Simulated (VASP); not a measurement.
# LuBr (Pm-3m) in VASP: a series of runs

The runs below take LuBr through single point, relaxation of the atoms, with LDA.

Program: VASP 6.6.1. These are calculated values, not measurements. Logs are shortened: lines on timing, memory, paths and dates and some standing lists are left out, and cuts for length are marked.

## 1. The cell of the first run

It takes space group Pm-3m (No. 221, cubic). The conventional cell has a = 3.823 Å, b = 3.823 Å, c = 3.823 Å, α = 90.00°, β = 90.00°, γ = 90.00°. Br (site symmetry m-3m) has 8 Lu at 3.31 Å and 6 Br at 3.82 Å within 4.4 Å. Lu (site symmetry m-3m) has 8 Br at 3.31 Å and 6 Lu at 3.82 Å within 4.4 Å.

## 2. Single point, LDA

INCAR

```
SYSTEM = LuBr
PREC = Accurate ; ENCUT = 600
EDIFF = 1E-6 ; ISMEAR = 1
SIGMA = 0.0592 ; LREAL = .FALSE.
LASPH = .TRUE. ; NELM = 120
ALGO = Normal ; ISIF = 2
LWAVE = .FALSE. ; LCHARG = .FALSE.
GGA = CA ; NBANDS = 23
GGA_COMPAT = .FALSE.
```

KPOINTS

```
regular mesh
0
G
  9 9 9
  0 0 0
```

POSCAR

```
LuBr
1.0
    3.8233040000      0.0000000000      0.0000000000
    0.0000000000      3.8233040000      0.0000000000
    0.0000000000      0.0000000000      3.8233040000
Br Lu
1 1
Direct
    0.0000000000      0.0000000000      0.0000000000
    0.5000000000      0.5000000000      0.5000000000
```

Potentials or basis: VASP PAW PBE potentials, release 64 (Br, Lu).

On the command line:

```
cat potpaw_PBE.64/Br/POTCAR potpaw_PBE.64/Lu/POTCAR > POTCAR
mpirun -np 1 vasp_std > vasp.out
```

OUTCAR:

```text
SYSTEM = LuBr
   PREC = Accurate
   ENCUT = 600
   EDIFF = 1E-6
   ISMEAR = 1
   LREAL = .FALSE.
   LASPH = .TRUE.
   NELM = 120
   ISIF = 2
   GGA = CA

 ion  position               nearest neighbor table
   1  0.000  0.000  0.000-
   2  0.500  0.500  0.500-

  LATTYP: Found a simple cubic cell.
 ALAT       =     3.8233040000

  Lattice vectors:

 A1 = (   3.8233040000,   0.0000000000,   0.0000000000)
 A2 = (   0.0000000000,   3.8233040000,   0.0000000000)
 A3 = (   0.0000000000,   0.0000000000,   3.8233040000)

Analysis of symmetry for initial positions (statically):
=====================================================================
 Subroutine PRICEL returns:
 Original cell was already a primitive cell.

 Routine SETGRP: Setting up the symmetry group for a
 simple cubic supercell.

 Subroutine GETGRP returns: Found 48 space group operations
 (whereof 48 operations were pure point group operations)
 out of a pool of 48 trial point group operations.

The static configuration has the point symmetry O_h .

Analysis of symmetry for dynamics (positions and initial velocities):
=====================================================================
 Subroutine PRICEL returns:
 Original cell was already a primitive cell.

 Routine SETGRP: Setting up the symmetry group for a
 simple cubic supercell.

 Subroutine GETGRP returns: Found 48 space group operations
 (whereof 48 operations were pure point group operations)
 out of a pool of 48 trial point group operations.

The dynamic configuration has the point symmetry O_h .

 Subroutine INISYM returns: Found 48 space group operations
 (whereof 48 operations are pure point group operations),
 and found     1 'primitive' translations

----------------------------------------------------------------------------------------

                                     Primitive cell

  volume of cell :      55.8877

  direct lattice vectors                    reciprocal lattice vectors
     3.823304000  0.000000000  0.000000000     0.261553881  0.000000000  0.000000000
     0.000000000  3.823304000  0.000000000     0.000000000  0.261553881  0.000000000
     0.000000000  0.000000000  3.823304000     0.000000000  0.000000000  0.261553881

  length of vectors
     3.823304000  3.823304000  3.823304000     0.261553881  0.261553881  0.261553881

  position of ions in fractional coordinates (direct lattice)
     0.000000000  0.000000000  0.000000000
     0.500000000  0.500000000  0.500000000

  ion indices of the primitive-cell ions
   primitive index   ion index
                 1           1
                 2           2

----------------------------------------------------------------------------------------

 KPOINTS: regular mesh

Automatic generation of k-mesh.
 Grid dimensions read from file:
 generate k-points for:    9    9    9

 Generating k-lattice:

  Cartesian coordinates                     Fractional coordinates (reciprocal lattice)
     0.029061542  0.000000000  0.000000000     0.111111111  0.000000000  0.000000000
     0.000000000  0.029061542  0.000000000     0.000000000  0.111111111  0.000000000
     0.000000000  0.000000000  0.029061542     0.000000000  0.000000000  0.111111111

  Length of vectors
     0.029061542  0.029061542  0.029061542

  Shift w.r.t. Gamma in fractional coordinates (k-lattice)
     0.000000000  0.000000000  0.000000000

 Subroutine IBZKPT returns following result:
 ===========================================

 Found     35 irreducible k-points:

 Following reciprocal coordinates:
            Coordinates               Weight
  0.000000  0.000000  0.000000      1.000000
  0.111111  0.000000  0.000000      6.000000
  0.222222  0.000000  0.000000      6.000000
  0.333333  0.000000  0.000000      6.000000
  0.444444  0.000000  0.000000      6.000000
  0.111111  0.111111  0.000000     12.000000
[... 16 lines left out ...]
  0.333333  0.333333  0.111111     24.000000
  0.444444  0.333333  0.111111     48.000000
 [... further k-points ...]
   k-points           NKPTS =     35   k-points in BZ     NKDIM =     35   number of bands    NBANDS=     23
   number of dos      NEDOS =    301   number of ions     NIONS =      2
   total plane-waves  NPLWV =  32768
   dimension x,y,z NGX =    32 NGY =   32 NGZ =   32
   dimension x,y,z NGXF=    64 NGYF=   64 NGZF=   64
   ions per type =               1   1
   NGX,Y,Z   is equivalent  to a cutoff of  13.91, 13.91, 13.91 a.u.
   NGXF,Y,Z  is equivalent  to a cutoff of  27.83, 27.83, 27.83 a.u.
 SYSTEM =  LuBr
   PREC   = accura    normal or accurate (medium, high low for compatibility)
   ISTART =      0    job   : 0-new  1-cont  2-samecut
   ICHARG =      2    charge: 1-file 2-atom 10-const
   ISPIN  =      1    spin polarized calculation?
   LNONCOLLINEAR =      F non collinear calculations
   LSORBIT =      F    spin-orbit coupling
   LASPH  =      T    aspherical Exc in radial PAW
   ENCUT  =  600.0 eV  44.10 Ry    6.64 a.u.   7.64  7.64  7.64*2*pi/ulx,y,z
   NELM   =    120;   NELMIN=  2; NELMDL= -5     # of ELM steps
   EDIFF  = 0.1E-05   stopping-criterion for ELM
   LREAL  =      F    real-space projection
   EDIFFG = 0.1E-04   stopping-criterion for IOM
   NSW    =      0    number of steps for IOM
   IBRION =     -1    ionic relax: 0-MD 1-quasi-New 2-CG
   NFREE  =      0    steps in history (QN), initial steepest desc. (CG)
   ISIF   =      2    stress and relaxation
   ISYM   =      2    0-nonsym 1-usesym 2-fastsym
   POTIM  = 0.5000    time-step for ionic-motion
   TEBEG  =    0.0;   TEEND  =   0.0 temperature during run
   PSTRESS=    0.0 pullay stress
   NELECT =      32.0000    total number of electrons
   NUPDOWN=      -1.0000    fix difference up-down
   EMIN   =  10.00;   EMAX   =-10.00  energy-range for DOS
   EFERMI =   0.00;   METHOD = LEGACY
   ISMEAR =     1;   SIGMA  =   0.06  broadening in eV -4-tet -1-fermi 0-gaus
   EFERMI_NEDOS =   21; number of points for ismear=-14 and -15
   IALGO  =     38    algorithm
   IMIX   =      4    mixing-type and parameters
     AMIX     =   0.40;   BMIX     =  1.00
     AMIX_MAG =   1.60;   BMIX_MAG =  1.00
  volume/ion in A,a.u.               =      27.94       188.57
  Fermi-wavevector in a.u.,A,eV,Ry     =   1.359417  2.568925 25.143760  1.848014
  Thomas-Fermi vector in A             =   2.486167
   LORBIT       =      0    0 simple, 1 ext, 2 COOP (PROOUT), +10 PAW based schemes
   GGA     = CA    functional components
   LHFCALC =     F    Hartree Fock is set to
   AEXX    =    0.0000 exact exchange contribution
   IVDW    =     0    specifies the selected vdW correction
   LEPSILON=     F    determine dielectric tensor
   LRPA    =     F    only Hartree local field effects (RPA)
 non-spin polarized calculation
 Methfessel and Paxton  Order N= 1 SIGMA  =   0.06
  energy-cutoff  :      600.00
  volume of cell :       55.89
 maximum number of plane-waves:      1881
 NGX is ok and might be reduce to    32

 number of electron      32.0000000 magnetization

 Free energy of the ion-electron system (eV)
  ---------------------------------------------------
  ext. energy  EPLUGINS =         0.00000000
  ---------------------------------------------------
  free energy    TOTEN  =        -8.19298120 eV

  energy without entropy =       -8.19364891  energy(sigma->0) =       -8.19320377

 E-fermi :   3.8351     XC(G=0): -10.2905

 val. band max:        3.8313292668   @ k =   0.3333   0.1111   0.0000
 cond. band min:       3.8584275245   @ k =   0.4444   0.1111   0.1111
 fundamental gap:      0.0270982577
 Fermi energy:         3.8351126112

 k-point     1 :       0.0000    0.0000    0.0000
  band No.  band energies     occupation
      1     -53.4301      2.00000
      2     -24.2058      2.00000
      3     -24.2058      2.00000
      4     -24.2058      2.00000
      5     -13.5569      2.00000
      6      -2.4524      2.00000
[... 15 lines left out ...]
     22      11.5749      0.00000
     23      11.5749      0.00000

 k-point     2 :       0.1111    0.0000    0.0000
  band No.  band energies     occupation
      1     -53.4298      2.00000
      2     -24.2176      2.00000
      3     -24.2048      2.00000
      4     -24.2048      2.00000
      5     -13.5216      2.00000
      6      -2.4571      2.00000
[... 15 lines left out ...]
     22      11.0410      0.00000
     23      11.7041      0.00000

 k-point     3 :       0.2222    0.0000    0.0000
  band No.  band energies     occupation
      1     -53.4291      2.00000
      2     -24.2473      2.00000
      3     -24.2022      2.00000
      4     -24.2022      2.00000
      5     -13.4301      2.00000
      6      -2.5383      2.00000
[... 15 lines left out ...]
     22       9.9866      0.00000
     23      11.0984      0.00000

 k-point     4 :       0.3333    0.0000    0.0000
  band No.  band energies     occupation
      1     -53.4283      2.00000
      2     -24.2807      2.00000
      3     -24.1993      2.00000
      4     -24.1993      2.00000
      5     -13.3220      2.00000
      6      -3.0883      2.00000
[... 15 lines left out ...]
     22       9.0019      0.00000
     23       9.5562      0.00000

 k-point     5 :       0.4444    0.0000    0.0000
  band No.  band energies     occupation
      1     -53.4278      2.00000
      2     -24.3024      2.00000
      3     -24.1974      2.00000
      4     -24.1974      2.00000
      5     -13.2488      2.00000
      6      -3.4949      2.00000
[... 434 lines left out ...]
 k-point    22 :       0.4444    0.2222    0.1111
  band No.  band energies     occupation
      1     -53.4266      2.00000
      2     -24.2945      2.00000
      3     -24.2349      2.00000
      4     -24.2049      2.00000
      5     -13.1731      2.00000
      6      -3.0329      2.00000
[... 15 lines left out ...]
     22       8.3830      0.00000
     23      10.2535      0.00000

 k-point    23 :       0.3333    0.3333    0.1111
  band No.  band energies     occupation
      1     -53.4263      2.00000
      2     -24.2704      2.00000
      3     -24.2677      2.00000
      4     -24.2040      2.00000
      5     -13.1647      2.00000
      6      -2.6068      2.00000
[... 15 lines left out ...]
     22       9.4331      0.00000
     23      10.7008      0.00000

 k-point    24 :       0.4444    0.3333    0.1111
  band No.  band energies     occupation
      1     -53.4258      2.00000
      2     -24.2895      2.00000
      3     -24.2660      2.00000
      4     -24.2021      2.00000
      5     -13.1229      2.00000
      6      -2.7268      2.00000
[... 15 lines left out ...]
     22       8.8194      0.00000
     23      10.3306      0.00000

 [... further k-points ...]

------------------------ aborting loop because EDIFF is reached ----------------------------------------

  FORCE on cell =-STRESS in cart. coord.  units (eV):
  Direction    XX          YY          ZZ          XY          YZ          ZX
  --------------------------------------------------------------------------------------
  -------------------------------------------------------------------------------------
  Total       -3.0847213     -3.0847213     -3.0847213     -0.0000000     -0.0000000      0.0000000
  in kB      -88.4321181    -88.4321181    -88.4321181     -0.0000000     -0.0000000      0.0000000
  external PRESSURE =     -88.4321181 kB  Pullay stress =       0.0000000 kB

 VOLUME and BASIS-vectors are now :
 -----------------------------------------------------------------------------
  energy-cutoff  :      600.00
  volume of cell :       55.89
      direct lattice vectors                 reciprocal lattice vectors
     3.823304000  0.000000000  0.000000000     0.261553881  0.000000000  0.000000000
     0.000000000  3.823304000  0.000000000     0.000000000  0.261553881  0.000000000
     0.000000000  0.000000000  3.823304000     0.000000000  0.000000000  0.261553881

 POSITION                                       TOTAL-FORCE (eV/Angst)
 -----------------------------------------------------------------------------------
      0.00000      0.00000      0.00000         0.000000      0.000000      0.000000
      1.91165      1.91165      1.91165         0.000000      0.000000      0.000000
 -----------------------------------------------------------------------------------
    total drift:                                0.000000      0.000000     -0.000000

  FREE ENERGIE OF THE ION-ELECTRON SYSTEM (eV)
  ---------------------------------------------------
  free  energy   TOTEN  =        -8.1929811980 eV

  energy  without entropy=       -8.1936489125  energy(sigma->0) =       -8.19320377
```

Wall time 30 s (1 thread of Intel Xeon (Emerald Rapids), shared host); peak memory 0.2 GiB.

Results:

| Item | Value |
| --- | --- |
| Free energy | -8.1930 eV |
| Pressure | -8.8 GPa |
| Band gap on the k mesh | zero (bands 16 and 17 overlap by 2.08 eV) |

Caveat: the cell stands under tension; the PAW data sets were made with another functional, which shifts forces and pressure a little; spin-orbit coupling is left out, which moves the levels of the heavy elements.

## 3. Relaxation of the atoms, LDA

INCAR

```
ALGO = Normal ; EDIFF = 1E-7
EDIFFG = -0.03 ; ENCUT = 520
GGA = CA ; GGA_COMPAT = False
IBRION = 2 ; ISIF = 2
ISMEAR = 1 ; LASPH = True
LCHARG = False ; LREAL = False
LWAVE = False ; NELM = 120
NELMIN = 4 ; NSW = 60
PREC = Accurate ; SIGMA = 0.0592
```

KPOINTS

```
k-points
0
Gamma
  9 9 9
```

POSCAR is that of step 2.

Potentials or basis: VASP PAW PBE potentials, release 64 (Br, Lu).

On the command line:

```
cat potpaw_PBE.64/Br/POTCAR potpaw_PBE.64/Lu/POTCAR > POTCAR
mpirun -np 1 vasp_std > vasp.out
```

It took 32 s on 1 thread of Intel Xeon (Emerald Rapids), shared host; peak memory 0.18 GiB.

It converged, with:

- Free energy: -8.1926 eV
- Pressure after relaxing: -8.7 GPa
- Band gap on the k mesh: zero (bands 16 and 17 overlap by 2.08 eV)

Final structure:
```
Br Lu
1.0
     3.82330    0.00000    0.00000
     0.00000    3.82330    0.00000
     0.00000    0.00000    3.82330
Br Lu
1 1
Cartesian
  0.0000 0.0000 0.0000
  1.9117 1.9117 1.9117
```

Levels at points of the mesh, in eV from the Fermi level:
```
           k point  band 14  band 15  band 16  band 17  band 18  band 19
(0.00, 0.00, 0.00)    -4.51    -4.51    -2.68    -0.92    -0.92     2.77
```

Caveat: the relaxation stopped at its first step, so nothing moved; the PAW data sets were made with another functional, which shifts forces and pressure a little; spin-orbit coupling is left out, which moves the levels of the heavy elements.

The gap in the log of VASP goes by the Fermi energy; the results here count the filled bands.